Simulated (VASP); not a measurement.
# C (I4_1/amd) in VASP: single point with r2SCAN

Aim: the single point of C with r2SCAN.

Everything below comes from runs of VASP 6.6.1. Logs are shortened: lines on timing, memory, paths and dates and some standing lists are left out, and cuts for length are marked.

## 1. The cell of the first run

Symmetry: I4_1/amd, No. 141, tetragonal system. The conventional cell has a = 2.518 Å, b = 2.518 Å, c = 3.471 Å, α = 90.00°, β = 90.00°, γ = 90.00°. C (site symmetry -4m2) has 4 C at 1.53 Å within 2.0 Å.

## 2. Single point, r2SCAN (strain +0.000 along x and y, -0.025 along z)

The input, POSCAR:

```
C
1.0
    0.0000000000      1.7801417069      1.7356381642
    1.7801417069      0.0000000000      1.7356381642
    1.7801417069      1.7801417069      0.0000000000
C
2
Direct
    0.5000000000      0.5000000000      0.5000000000
    0.7500000000      0.7500000000      0.7500000000
```

The input, INCAR.step1:

```
SYSTEM = C
PREC = Accurate ; ENCUT = 1430
ISMEAR = 0 ; SIGMA = 0.05
LREAL = .False. ; LASPH = .True.
NELM = 120 ; NBANDS = 11
GGA = PE ; ALGO = Normal
EDIFF = 1E-5 ; LWAVE = .True.
LCHARG = .False. ; GGA_COMPAT = .False.
```

The input, INCAR.step2:

```
SYSTEM = C
PREC = Accurate ; ENCUT = 1430
EDIFF = 1E-6 ; ISMEAR = 0
SIGMA = 0.05 ; LREAL = .False.
LASPH = .True. ; NELM = 120
ALGO = Normal ; ISIF = 2
LWAVE = .False. ; LCHARG = .False.
METAGGA = R2SCAN ; LMIXTAU = .True.
NBANDS = 11 ; ISTART = 1
GGA_COMPAT = .False.
```

The input, KPOINTS:

```
Automatic mesh
0
Gamma
  12 12 12
  0 0 0
```

Potentials or basis: VASP PAW PBE potentials, release 64 (C_h).

On the command line:

```bash
cat potpaw_PBE.64/C_h/POTCAR > POTCAR
cp INCAR.step1 INCAR
mpirun -np 1 vasp_std > vasp.out
cp INCAR.step2 INCAR
mpirun -np 1 vasp_std > vasp.out
```

OUTCAR:

```text
SYSTEM = C
   PREC = Accurate
   ENCUT = 1430
   EDIFF = 1E-6
   ISMEAR = 0
   LREAL = .False.
   LASPH = .True.
   NELM = 120
   ISIF = 2
   METAGGA = R2SCAN
   ISTART = 1

 ion  position               nearest neighbor table
   1  0.500  0.500  0.500-
   2  0.750  0.750  0.750-

  LATTYP: Found a body centered tetragonal cell.
 ALAT       =     2.5175005448
 C/A-ratio  =     1.3788582233

  Lattice vectors:

 A1 = (   0.0000000000,  -1.7801417069,  -1.7356381642)
 A2 = (   0.0000000000,   1.7801417069,  -1.7356381642)
 A3 = (   1.7801417069,   0.0000000000,   1.7356381642)

Analysis of symmetry for initial positions (statically):
=====================================================================
 Subroutine PRICEL returns:
 Original cell was already a primitive cell.

 Routine SETGRP: Setting up the symmetry group for a
 body centered tetragonal supercell.

 Subroutine GETGRP returns: Found 16 space group operations
 (whereof  8 operations were pure point group operations)
 out of a pool of 16 trial point group operations.

The static configuration has the point symmetry D_2d.
 The point group associated with its full space group is D_4h.

Analysis of symmetry for dynamics (positions and initial velocities):
=====================================================================
 Subroutine PRICEL returns:
 Original cell was already a primitive cell.

 Routine SETGRP: Setting up the symmetry group for a
 body centered tetragonal supercell.

 Subroutine GETGRP returns: Found 16 space group operations
 (whereof  8 operations were pure point group operations)
 out of a pool of 16 trial point group operations.

The dynamic configuration has the point symmetry D_2d.
 The point group associated with its full space group is D_4h.

 Subroutine INISYM returns: Found 16 space group operations
 (whereof  8 operations are pure point group operations),
 and found     1 'primitive' translations

----------------------------------------------------------------------------------------

                                     Primitive cell

  volume of cell :      11.0001

  direct lattice vectors                    reciprocal lattice vectors
     0.000000000  1.780141707  1.735638164    -0.280876516  0.280876516  0.288078478
     1.780141707  0.000000000  1.735638164     0.280876516 -0.280876516  0.288078478
     1.780141707  1.780141707  0.000000000     0.280876516  0.280876516 -0.288078478

  length of vectors
     2.486230949  2.486230949  2.517500545     0.490685687  0.490685687  0.490685687

  position of ions in fractional coordinates (direct lattice)
     0.500000000  0.500000000  0.500000000
     0.750000000  0.750000000  0.750000000

  ion indices of the primitive-cell ions
   primitive index   ion index
                 1           1
                 2           2

----------------------------------------------------------------------------------------

 KPOINTS: Automatic mesh

Automatic generation of k-mesh.
 Grid dimensions read from file:
 generate k-points for:   12   12   12

 Generating k-lattice:

  Cartesian coordinates                     Fractional coordinates (reciprocal lattice)
    -0.023406376  0.023406376  0.024006540     0.083333333 -0.000000000  0.000000000
     0.023406376 -0.023406376  0.024006540    -0.000000000  0.083333333  0.000000000
     0.023406376  0.023406376 -0.024006540     0.000000000  0.000000000  0.083333333

  Length of vectors
     0.040890474  0.040890474  0.040890474

  Shift w.r.t. Gamma in fractional coordinates (k-lattice)
     0.000000000  0.000000000  0.000000000

 Subroutine IBZKPT returns following result:
 ===========================================

 Found    163 irreducible k-points:

 Following reciprocal coordinates:
            Coordinates               Weight
  0.000000  0.000000  0.000000      1.000000
  0.083333  0.000000  0.000000      8.000000
  0.166667  0.000000  0.000000      8.000000
  0.250000  0.000000  0.000000      8.000000
  0.333333  0.000000  0.000000      8.000000
  0.416667  0.000000  0.000000      8.000000
[... 16 lines left out ...]
  0.500000  0.166667  0.000000      8.000000
 -0.416667  0.166667  0.000000      8.000000
 [... further k-points ...]
   k-points           NKPTS =    163   k-points in BZ     NKDIM =    163   number of bands    NBANDS=     11
   number of dos      NEDOS =    301   number of ions     NIONS =      2
   total plane-waves  NPLWV =  32768
   dimension x,y,z NGX =    32 NGY =   32 NGZ =   32
   dimension x,y,z NGXF=    64 NGYF=   64 NGZF=   64
   ions per type =               2
   NGX,Y,Z   is equivalent  to a cutoff of  21.40, 21.40, 21.13 a.u.
   NGXF,Y,Z  is equivalent  to a cutoff of  42.79, 42.79, 42.26 a.u.
 SYSTEM =  C
   PREC   = accura    normal or accurate (medium, high low for compatibility)
   ISTART =      1    job   : 0-new  1-cont  2-samecut
   ICHARG =      0    charge: 1-file 2-atom 10-const
   ISPIN  =      1    spin polarized calculation?
   LNONCOLLINEAR =      F non collinear calculations
   LSORBIT =      F    spin-orbit coupling
   LASPH  =      T    aspherical Exc in radial PAW
   ENCUT  = 1430.0 eV 105.10 Ry   10.25 a.u.   7.67  7.67  7.76*2*pi/ulx,y,z
   NELM   =    120;   NELMIN=  2; NELMDL=  0     # of ELM steps
   EDIFF  = 0.1E-05   stopping-criterion for ELM
   LREAL  =      F    real-space projection
   EDIFFG = 0.1E-04   stopping-criterion for IOM
   NSW    =      0    number of steps for IOM
   IBRION =     -1    ionic relax: 0-MD 1-quasi-New 2-CG
   NFREE  =      0    steps in history (QN), initial steepest desc. (CG)
   ISIF   =      2    stress and relaxation
   ISYM   =      2    0-nonsym 1-usesym 2-fastsym
   POTIM  = 0.5000    time-step for ionic-motion
   TEBEG  =    0.0;   TEEND  =   0.0 temperature during run
   PSTRESS=    0.0 pullay stress
   NELECT =       8.0000    total number of electrons
   NUPDOWN=      -1.0000    fix difference up-down
   EMIN   =  10.00;   EMAX   =-10.00  energy-range for DOS
   EFERMI =   0.00;   METHOD = LEGACY
   ISMEAR =     0;   SIGMA  =   0.05  broadening in eV -4-tet -1-fermi 0-gaus
   EFERMI_NEDOS =   21; number of points for ismear=-14 and -15
   IALGO  =     38    algorithm
   IMIX   =      4    mixing-type and parameters
     AMIX     =   0.40;   BMIX     =  1.00
     AMIX_MAG =   1.60;   BMIX_MAG =  1.00
  volume/ion in A,a.u.               =       5.50        37.12
  Fermi-wavevector in a.u.,A,eV,Ry     =   1.472218  2.782088 29.489609  2.167425
  Thomas-Fermi vector in A             =   2.587259
   LORBIT       =      0    0 simple, 1 ext, 2 COOP (PROOUT), +10 PAW based schemes
   METAGGA = R2SCAN    functional components
   LHFCALC =     F    Hartree Fock is set to
   AEXX    =    0.0000 exact exchange contribution
   IVDW    =     0    specifies the selected vdW correction
   LEPSILON=     F    determine dielectric tensor
   LRPA    =     F    only Hartree local field effects (RPA)
 non-spin polarized calculation
 Gauss-broadening in eV      SIGMA  =   0.05
  energy-cutoff  :     1430.00
  volume of cell :       11.00
 maximum number of plane-waves:      1371
   NGX = 15   NGY = 15   NGZ = 15

 number of electron       8.0000000 magnetization

 Free energy of the ion-electron system (eV)
  ---------------------------------------------------
  ext. energy  EPLUGINS =         0.00000000
  ---------------------------------------------------
  free energy    TOTEN  =       -19.69828072 eV

  energy without entropy =      -19.69828072  energy(sigma->0) =      -19.69828072

 E-fermi :  11.9084     XC(G=0): -14.4396

 val. band max:       11.6625371387   @ k =   0.0000   0.0000   0.0000
 cond. band min:      15.4287267660   @ k =   0.3333   0.3333   0.0000
 fundamental gap:      3.7661896273
 Fermi energy:        11.9083504629

 k-point     1 :       0.0000    0.0000    0.0000
  band No.  band energies     occupation
      1     -11.7001      2.00000
      2      11.2646      2.00000
      3      11.2646      2.00000
      4      11.6625      2.00000
      5      17.1415      0.00000
      6      17.4848      0.00000
      7      17.4848      0.00000
      8      25.9860      0.00000
      9      32.2345      0.00000
     10      38.4050      0.00000
     11      39.6723      0.00000

 k-point     2 :       0.0833    0.0000    0.0000
  band No.  band energies     occupation
      1     -11.4950      2.00000
      2      10.0351      2.00000
      3      10.9038      2.00000
      4      11.2048      2.00000
      5      17.6510      0.00000
      6      17.9416      0.00000
      7      18.2452      0.00000
      8      26.1661      0.00000
      9      32.5827      0.00000
     10      36.5026      0.00000
     11      37.3614      0.00000

 k-point     3 :       0.1667    0.0000    0.0000
  band No.  band energies     occupation
      1     -10.8824      2.00000
      2       7.3115      2.00000
      3      10.1178      2.00000
      4      10.4424      2.00000
      5      18.6551      0.00000
      6      18.9173      0.00000
      7      19.4807      0.00000
      8      26.6803      0.00000
      9      33.2965      0.00000
     10      34.9738      0.00000
     11      35.6295      0.00000
[... 267 lines left out ...]
 k-point    23 :       0.5000    0.1667    0.0000
  band No.  band energies     occupation
      1      -5.4952      2.00000
      2      -1.6127      2.00000
      3       6.2842      2.00000
      4       6.8342      2.00000
      5      18.6583      0.00000
      6      22.8687      0.00000
      7      23.8056      0.00000
      8      26.5317      0.00000
      9      33.2413      0.00000
     10      37.4013      0.00000
     11      39.7238      0.00000

 k-point    24 :      -0.4167    0.1667    0.0000
  band No.  band energies     occupation
      1      -5.1655      2.00000
      2      -2.0146      2.00000
      3       5.7433      2.00000
      4       7.2335      2.00000
      5      19.0978      0.00000
      6      22.3572      0.00000
      7      23.8109      0.00000
      8      28.0770      0.00000
      9      32.2174      0.00000
     10      37.0086      0.00000
     11      38.0621      0.00000

 [... further k-points ...]

------------------------ aborting loop because EDIFF is reached ----------------------------------------

  FORCE on cell =-STRESS in cart. coord.  units (eV):
  Direction    XX          YY          ZZ          XY          YZ          ZX
  --------------------------------------------------------------------------------------
  -------------------------------------------------------------------------------------
  Total        0.2001428      0.2001428      1.9297182      0.0000000      0.0000000      0.0000000
  in kB       29.1509169     29.1509169    281.0645965      0.0000000      0.0000000      0.0000000
  external PRESSURE =     113.1221435 kB  Pullay stress =       0.0000000 kB

 VOLUME and BASIS-vectors are now :
 -----------------------------------------------------------------------------
  energy-cutoff  :     1430.00
  volume of cell :       11.00
      direct lattice vectors                 reciprocal lattice vectors
     0.000000000  1.780141707  1.735638164    -0.280876516  0.280876516  0.288078478
     1.780141707  0.000000000  1.735638164     0.280876516 -0.280876516  0.288078478
     1.780141707  1.780141707  0.000000000     0.280876516  0.280876516 -0.288078478

 POSITION                                       TOTAL-FORCE (eV/Angst)
 -----------------------------------------------------------------------------------
      1.78014      1.78014      1.73564         0.000000      0.000000      0.000000
      2.67021      2.67021      2.60346        -0.000000     -0.000000     -0.000000
 -----------------------------------------------------------------------------------
    total drift:                               -0.000000     -0.000000      0.000000

  FREE ENERGIE OF THE ION-ELECTRON SYSTEM (eV)
  ---------------------------------------------------
  free  energy   TOTEN  =       -19.6982807181 eV

  energy  without entropy=      -19.6982807181  energy(sigma->0) =      -19.69828072
```

It took 2.1 min on 1 thread of Intel Xeon Platinum 8488C (Sapphire Rapids), shared host; peak memory 0.22 GiB.

What came out:

| Item | Value |
| --- | --- |
| Free energy | -19.6983 eV |
| Pressure | 11.3 GPa |
| Band gap on the k mesh | 3.77 eV (least direct gap 5.48 eV) |

Stress tensor (GPa, compression positive):
```
 2.92  0.00  0.00
 0.00  2.92  0.00
 0.00  0.00 28.11
```

Levels at points of the mesh, in eV from the valence-band top:
```
           k point  band 1  band 2  band 3  band 4  band 5  band 6  band 7  band 8  band 9
(0.00, 0.00, 0.00)  -23.36   -0.40   -0.40    0.00    5.48    5.82    5.82   14.32   20.57
(0.50, 0.00, 0.00)  -17.24  -14.64   -3.55   -3.07    8.57    8.66    9.66   16.77   23.40
(0.50, 0.50, 0.00)  -13.77  -13.77   -7.36   -7.36    4.41    4.41   18.23   18.23   25.22
(0.50, 0.00, 0.50)  -14.19  -14.19   -6.96   -6.96    5.05    5.05   18.06   18.06   24.81
```

Caveat: the cell differs from its parent crystal (strain +0.000 along x and y, -0.025 along z); the stress differs along the axes, from 3 to 28 GPa; the PAW data sets were made with another functional, which shifts forces and pressure a little.
